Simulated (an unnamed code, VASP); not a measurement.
# AlN: VASP beside the unnamed code

```
Al N
1.0
     3.08877    0.00000    0.00000
    -1.54438    2.67495    0.00000
     0.00000    0.00000    4.94333
Al N
2 2
Direct
  0.66667 0.33333 0.49901
  0.33333 0.66667 0.99901
  0.66667 0.33333 0.88099
  0.33333 0.66667 0.38099
```

Alike in both runs: functional LDA; k mesh 9 × 9 × 6; occupations gaussian, width 0.02 eV; no spin polarisation.

The unnamed code relaxed the structure, and its values are those at the end. VASP's run is a single point on that final structure, the one shown.

|  | VASP | unnamed code |
| --- | --- | --- |
| version | VASP 6.6.1 | unnamed code |
| potentials or method | VASP PAW LDA potentials, release 64 (Al, N) | scalar-relativistic, plane waves, PAW |
| plane-wave cutoff (eV) | 600 | 420 |
| valence electrons in the cell | 16 | 16 |

```tsv
	VASP	unnamed code	unnamed code less VASP
gap on the k mesh at the Fermi level (eV)	4.42	4.42	-0.007
least direct gap on the mesh (eV)	4.42	4.42	-0.007
pressure (GPa)	0.5	0.0	-0.53
```

LDA's correlation is that of Perdew and Zunger in VASP and of Perdew and Wang (1992) in the unnamed code.

Cost of the runs:

- unnamed code: 7.1 s of wall time on 2 threads of an Intel Xeon 6975P-C (Granite Rapids), started by `dft run input.yaml --threads 2 --pin off --max-ram 6144MiB --backend cpu --events-out ev --progress --plain --runs-dir out`.

Each run was timed once on a shared host, so it is rough. The unnamed code's time covers its whole relaxation, of 9 steps. The unnamed code was a development build.
